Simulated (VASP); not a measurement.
# Zn in VASP: single point with PBE

Aim: the single point of Zn with PBE.

Program: VASP 6.6.1. These are calculated values, not measurements. Logs are shortened: lines on timing, memory, paths and dates and some standing lists are left out, and cuts for length are marked.

### 1 The cell of the first run

The cell holds a sublattice, 1 atom: a = 3.954 Å, b = 3.954 Å, c = 5.719 Å, α = 90.00°, β = 90.00°, γ = 90.00°.

### 2 Single point, PBE

File INCAR:

```
SYSTEM = Zn
PREC     = Accurate       ! precision mode
ENCUT    = 400            ! plane-wave cutoff, eV
EDIFF    = 1E-6           ! SCF threshold, eV
ISMEAR   = 0              ! smearing method
SIGMA    = 0.1            ! smearing width, eV
LREAL    = .False.        ! projectors in reciprocal space
LASPH    = .True.         ! aspherical terms in the spheres
NELM     = 120            ! most SCF steps
ALGO     = Normal         ! electronic algorithm
ISIF     = 2              ! what is computed and relaxed
LWAVE    = .False.        ! write WAVECAR
LCHARG   = .False.        ! write CHGCAR
GGA      = PE             ! functional
NBANDS   = 12             ! bands
GGA_COMPAT= .False.
```

File KPOINTS:

```
Automatic mesh
0
Gamma
  8 8 6
  0 0 0
```

File POSCAR:

```
Zn
1.0
    3.9543542500      0.0000000000      0.0000000000
    0.0000000000      3.9543542500      0.0000000000
    0.0000000000      0.0000000000      5.7191168900
Zn
1
Direct
    0.0000000000      0.0000000000      0.5000000000
```

Potentials or basis: VASP PAW PBE potentials, release 64 (Zn).

Launch:

```console
$ cat potpaw_PBE.64/Zn/POTCAR > POTCAR
$ mpirun -np 1 vasp_std > vasp.out
```

OUTCAR:

```text
SYSTEM = Zn
   PREC = Accurate
   ENCUT = 400
   EDIFF = 1E-6
   ISMEAR = 0
   LREAL = .False.
   LASPH = .True.
   NELM = 120
   ISIF = 2
   GGA = PE

 ion  position               nearest neighbor table
   1  0.000  0.000  0.500-

  LATTYP: Found a simple tetragonal cell.
 ALAT       =     3.9543542500
 C/A-ratio  =     1.4462833951

  Lattice vectors:

 A1 = (   3.9543542500,   0.0000000000,   0.0000000000)
 A2 = (   0.0000000000,   3.9543542500,   0.0000000000)
 A3 = (   0.0000000000,   0.0000000000,   5.7191168900)

Analysis of symmetry for initial positions (statically):
=====================================================================
 Subroutine PRICEL returns:
 Original cell was already a primitive cell.

 Routine SETGRP: Setting up the symmetry group for a
 simple tetragonal supercell.

 Subroutine GETGRP returns: Found 16 space group operations
 (whereof 16 operations were pure point group operations)
 out of a pool of 16 trial point group operations.

The static configuration has the point symmetry D_4h.

Analysis of symmetry for dynamics (positions and initial velocities):
=====================================================================
 Subroutine PRICEL returns:
 Original cell was already a primitive cell.

 Routine SETGRP: Setting up the symmetry group for a
 simple tetragonal supercell.

 Subroutine GETGRP returns: Found 16 space group operations
 (whereof 16 operations were pure point group operations)
 out of a pool of 16 trial point group operations.

The dynamic configuration has the point symmetry D_4h.

 Subroutine INISYM returns: Found 16 space group operations
 (whereof 16 operations are pure point group operations),
 and found     1 'primitive' translations

----------------------------------------------------------------------------------------

                                     Primitive cell

  volume of cell :      89.4294

  direct lattice vectors                    reciprocal lattice vectors
     3.954354250  0.000000000  0.000000000     0.252885790  0.000000000  0.000000000
     0.000000000  3.954354250  0.000000000     0.000000000  0.252885790  0.000000000
     0.000000000  0.000000000  5.719116890     0.000000000  0.000000000  0.174852170

  length of vectors
     3.954354250  3.954354250  5.719116890     0.252885790  0.252885790  0.174852170

  position of ions in fractional coordinates (direct lattice)
     0.000000000  0.000000000  0.500000000

  ion indices of the primitive-cell ions
   primitive index   ion index
                 1           1

----------------------------------------------------------------------------------------

 KPOINTS: Automatic mesh

Automatic generation of k-mesh.
 Grid dimensions read from file:
 generate k-points for:    8    8    6

 Generating k-lattice:

  Cartesian coordinates                     Fractional coordinates (reciprocal lattice)
     0.031610724  0.000000000  0.000000000     0.125000000  0.000000000  0.000000000
     0.000000000  0.031610724  0.000000000     0.000000000  0.125000000  0.000000000
     0.000000000  0.000000000  0.029142028     0.000000000  0.000000000  0.166666667

  Length of vectors
     0.031610724  0.031610724  0.029142028

  Shift w.r.t. Gamma in fractional coordinates (k-lattice)
     0.000000000  0.000000000  0.000000000

 Subroutine IBZKPT returns following result:
 ===========================================

 Found     60 irreducible k-points:

 Following reciprocal coordinates:
            Coordinates               Weight
  0.000000  0.000000  0.000000      1.000000
  0.125000  0.000000  0.000000      4.000000
  0.250000  0.000000  0.000000      4.000000
  0.375000  0.000000  0.000000      4.000000
  0.500000  0.000000  0.000000      2.000000
  0.125000  0.125000  0.000000      4.000000
[... 16 lines left out ...]
  0.375000  0.125000  0.166667     16.000000
  0.500000  0.125000  0.166667      8.000000
 [... further k-points ...]
   k-points           NKPTS =     60   k-points in BZ     NKDIM =     60   number of bands    NBANDS=     12
   number of dos      NEDOS =    301   number of ions     NIONS =      1
   total plane-waves  NPLWV =  31360
   dimension x,y,z NGX =    28 NGY =   28 NGZ =   40
   dimension x,y,z NGXF=    56 NGYF=   56 NGZF=   80
   ions per type =               1
   NGX,Y,Z   is equivalent  to a cutoff of  11.77, 11.77, 11.63 a.u.
   NGXF,Y,Z  is equivalent  to a cutoff of  23.54, 23.54, 23.25 a.u.
 SYSTEM =  Zn
   PREC   = accura    normal or accurate (medium, high low for compatibility)
   ISTART =      0    job   : 0-new  1-cont  2-samecut
   ICHARG =      2    charge: 1-file 2-atom 10-const
   ISPIN  =      1    spin polarized calculation?
   LNONCOLLINEAR =      F non collinear calculations
   LSORBIT =      F    spin-orbit coupling
   LASPH  =      T    aspherical Exc in radial PAW
   ENCUT  =  400.0 eV  29.40 Ry    5.42 a.u.   6.45  6.45  9.33*2*pi/ulx,y,z
   NELM   =    120;   NELMIN=  2; NELMDL= -5     # of ELM steps
   EDIFF  = 0.1E-05   stopping-criterion for ELM
   LREAL  =      F    real-space projection
   EDIFFG = 0.1E-04   stopping-criterion for IOM
   NSW    =      0    number of steps for IOM
   IBRION =     -1    ionic relax: 0-MD 1-quasi-New 2-CG
   NFREE  =      0    steps in history (QN), initial steepest desc. (CG)
   ISIF   =      2    stress and relaxation
   ISYM   =      2    0-nonsym 1-usesym 2-fastsym
   POTIM  = 0.5000    time-step for ionic-motion
   TEBEG  =    0.0;   TEEND  =   0.0 temperature during run
   PSTRESS=    0.0 pullay stress
   NELECT =      12.0000    total number of electrons
   NUPDOWN=      -1.0000    fix difference up-down
   EMIN   =  10.00;   EMAX   =-10.00  energy-range for DOS
   EFERMI =   0.00;   METHOD = LEGACY
   ISMEAR =     0;   SIGMA  =   0.10  broadening in eV -4-tet -1-fermi 0-gaus
   EFERMI_NEDOS =   21; number of points for ismear=-14 and -15
   IALGO  =     38    algorithm
   IMIX   =      4    mixing-type and parameters
     AMIX     =   0.40;   BMIX     =  1.00
     AMIX_MAG =   1.60;   BMIX_MAG =  1.00
  volume/ion in A,a.u.               =      89.43       603.50
  Fermi-wavevector in a.u.,A,eV,Ry     =   0.838125  1.583826  9.557449  0.702453
  Thomas-Fermi vector in A             =   1.952127
   LORBIT       =      0    0 simple, 1 ext, 2 COOP (PROOUT), +10 PAW based schemes
   GGA     = PE    functional components
   LHFCALC =     F    Hartree Fock is set to
   AEXX    =    0.0000 exact exchange contribution
   IVDW    =     0    specifies the selected vdW correction
   LEPSILON=     F    determine dielectric tensor
   LRPA    =     F    only Hartree local field effects (RPA)
 non-spin polarized calculation
 Gauss-broadening in eV      SIGMA  =   0.10
  energy-cutoff  :      400.00
  volume of cell :       89.43
 maximum number of plane-waves:      1646
 NGX is ok and might be reduce to    28
   NGX = 13   NGY = 13   NGZ = 19

 number of electron      12.0000020 magnetization

 Free energy of the ion-electron system (eV)
  ---------------------------------------------------
  ext. energy  EPLUGINS =         0.00000000
  ---------------------------------------------------
  free energy    TOTEN  =        -0.08754213 eV

  energy without entropy =       -0.08754213  energy(sigma->0) =       -0.08754213

 E-fermi :  -2.9917     XC(G=0):  -4.3810

 val. band max:       -3.4434836381   @ k =   0.5000   0.5000   0.5000
 cond. band min:      -1.6242023864   @ k =   0.5000   0.0000   0.0000
 fundamental gap:      1.8192812518
 Fermi energy:        -2.9916757788

 k-point     1 :       0.0000    0.0000    0.0000
  band No.  band energies     occupation
      1      -8.9739      2.00000
      2      -8.9531      2.00000
      3      -8.9130      2.00000
      4      -8.9130      2.00000
      5      -8.8948      2.00000
      6      -5.9411      2.00000
      7      -0.0289      0.00000
      8       1.6828      0.00000
      9       3.3270      0.00000
     10       3.3270      0.00000
     11       5.6768      0.00000
     12       6.1953      0.00000

 k-point     2 :       0.1250    0.0000    0.0000
  band No.  band energies     occupation
      1      -8.9680      2.00000
      2      -8.9483      2.00000
      3      -8.9171      2.00000
      4      -8.9127      2.00000
      5      -8.8980      2.00000
      6      -5.8197      2.00000
      7       0.0985      0.00000
      8       1.6671      0.00000
      9       2.2549      0.00000
     10       3.4368      0.00000
     11       6.0272      0.00000
     12       7.3743      0.00000

 k-point     3 :       0.2500    0.0000    0.0000
  band No.  band energies     occupation
      1      -8.9609      2.00000
      2      -8.9302      2.00000
      3      -8.9271      2.00000
      4      -8.9118      2.00000
      5      -8.9059      2.00000
      6      -5.4723      2.00000
      7       0.2886      0.00000
      8       0.4561      0.00000
      9       2.3580      0.00000
     10       3.7344      0.00000
     11       6.4134      0.00000
     12       6.4402      0.00000
[... 286 lines left out ...]
 k-point    23 :       0.3750    0.1250    0.1667
  band No.  band energies     occupation
      1      -8.9475      2.00000
      2      -8.9366      2.00000
      3      -8.9184      2.00000
      4      -8.9149      2.00000
      5      -8.9072      2.00000
      6      -4.8435      2.00000
      7      -0.8729      0.00000
      8       0.5965      0.00000
      9       2.9487      0.00000
     10       3.6875      0.00000
     11       4.5885      0.00000
     12       6.6806      0.00000

 k-point    24 :       0.5000    0.1250    0.1667
  band No.  band energies     occupation
      1      -8.9467      2.00000
      2      -8.9406      2.00000
      3      -8.9219      2.00000
      4      -8.9146      2.00000
      5      -8.8981      2.00000
      6      -4.5659      2.00000
      7      -1.4435      0.00000
      8       0.9211      0.00000
      9       3.2034      0.00000
     10       3.4299      0.00000
     11       4.6619      0.00000
     12       6.0130      0.00000

 [... further k-points ...]
[... 5 lines left out ...]
  --------------------------------------------------------------------------------------
  -------------------------------------------------------------------------------------
  Total       -0.2508234     -0.2508234     -0.0949547      0.0000000      0.0000000      0.0000000
  in kB       -4.4936416     -4.4936416     -1.7011665      0.0000000      0.0000000      0.0000000
  external PRESSURE =      -3.5628165 kB  Pullay stress =       0.0000000 kB

 VOLUME and BASIS-vectors are now :
 -----------------------------------------------------------------------------
  energy-cutoff  :      400.00
  volume of cell :       89.43
      direct lattice vectors                 reciprocal lattice vectors
     3.954354250  0.000000000  0.000000000     0.252885790  0.000000000  0.000000000
     0.000000000  3.954354250  0.000000000     0.000000000  0.252885790  0.000000000
     0.000000000  0.000000000  5.719116890     0.000000000  0.000000000  0.174852170

 POSITION                                       TOTAL-FORCE (eV/Angst)
 -----------------------------------------------------------------------------------
      0.00000      0.00000      2.85956         0.000000      0.000000      0.000000
 -----------------------------------------------------------------------------------
    total drift:                               -0.000000     -0.000000     -0.000000

  FREE ENERGIE OF THE ION-ELECTRON SYSTEM (eV)
  ---------------------------------------------------
  free  energy   TOTEN  =        -0.0875421315 eV

  energy  without entropy=       -0.0875421315  energy(sigma->0) =       -0.08754213
```

Run time: 17 s. Hardware: 1 thread of Intel Xeon Platinum 8375C at 2.90GHz (Ice Lake), shared host; peak memory 0.19 GiB.

What came out:

```yaml
Free_energy: -0.0875 eV
Pressure: -0.4 GPa
Band_gap_on_the_k_mesh: 1.82 eV, indirect (least direct gap 3.09 eV)
```

Stress tensor (GPa, compression positive):
```
-0.45  0.00  0.00
 0.00 -0.45  0.00
 0.00  0.00 -0.17
```

Levels at points of the mesh, in eV from the valence-band top:
| k point | band 4 | band 5 | band 6 | band 7 | band 8 | band 9 |
| --- | --- | --- | --- | --- | --- | --- |
| (0.00, 0.00, 0.00) | -5.47 | -5.45 | -2.50 | 3.41 | 5.13 | 6.77 |
| (0.50, 0.00, 0.00) | -5.47 | -5.46 | -1.27 | 1.82 | 4.65 | 7.21 |
| (0.50, 0.50, 0.00) | -5.47 | -5.42 | -0.10 | 3.10 | 3.10 | 5.73 |
| (0.00, 0.00, 0.50) | -5.47 | -5.45 | -2.35 | 1.93 | 6.88 | 6.88 |
| (0.50, 0.00, 0.50) | -5.47 | -5.45 | -1.15 | 2.05 | 3.46 | 5.61 |
| (0.50, 0.50, 0.50) | -5.47 | -5.42 | 0.00 | 3.26 | 3.26 | 4.80 |
